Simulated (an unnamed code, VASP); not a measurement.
**Two plane-wave programs on HfAl2N3**

```
Hf Al N
1.0
     3.39803    0.00000    0.00000
    -1.69902    2.94278    0.00000
     0.00000    0.00000   16.34709
Hf Al N
2 4 6
Direct
  0.66667 0.33333 0.49976
  0.33333 0.66667 0.99976
  0.66667 0.33333 0.16643
  0.66667 0.33333 0.83310
  0.33333 0.66667 0.33310
  0.33333 0.66667 0.66643
  0.66667 0.33333 0.29357
  0.66667 0.33333 0.62690
  0.66667 0.33333 0.96024
  0.33333 0.66667 0.12690
  0.33333 0.66667 0.46024
  0.33333 0.66667 0.79357
```

Alike in both runs: task single point; functional PBE; k mesh 6 × 6 × 1; occupations gaussian, width 0.1 eV; no spin polarisation.

|  | VASP | unnamed code |
| --- | --- | --- |
| version | VASP 6.6.1 | unnamed code |
| potentials or method | VASP PAW PBE potentials, release 64 (Hf_pv, Al, N) | scalar-relativistic, plane waves, PAW |
| plane-wave cutoff (eV) | 520 | 420 |
| valence electrons in the cell | 62 | 94 |

|  | VASP | unnamed code | unnamed code less VASP |
| --- | --- | --- | --- |
| gap on the k mesh at the Fermi level (eV) | none | none | - |
| pressure (GPa) | -11.5 | -11.0 | +0.43 |
| traceless stress, the component that is largest in VASP (GPa) | 1.52 | 1.60 | +0.089 |
| rms of the force components (eV/Å) | 0.736 | 0.751 | +0.0153 |

Atom by atom the forces differ by 0.016 eV/Å (rms over components). A gap of «none» marks a metal or a gap that the smearing closes. VASP's potentials hold 62 valence electrons a cell and the unnamed code's 94, so a difference there can come from the potentials and not from the codes.

The k mesh is coarse, so the values compare programs but aren't converged. Spin-orbit coupling is off throughout.

Cost of the runs:

|  | VASP | unnamed code |
| --- | --- | --- |
| wall time | not given | 11 s |
| run on | 1 core | 1 thread |
| processor | AMD EPYC 7R13 (Zen 3) | Intel Xeon at 2.5 GHz (Skylake/Cascade Lake) |
| launch command | `mpirun -np 1 vasp_std > vasp.out` | `dft run input.yaml --threads 1 --pin off --max-ram 2560MiB --backend cpu --events-out ev --progress --plain --runs-dir out` |

Each run was timed once on a shared host, so it is rough. A run may also have computed things that aren't shown. The unnamed code was a development build. These times show the scale of the cost.
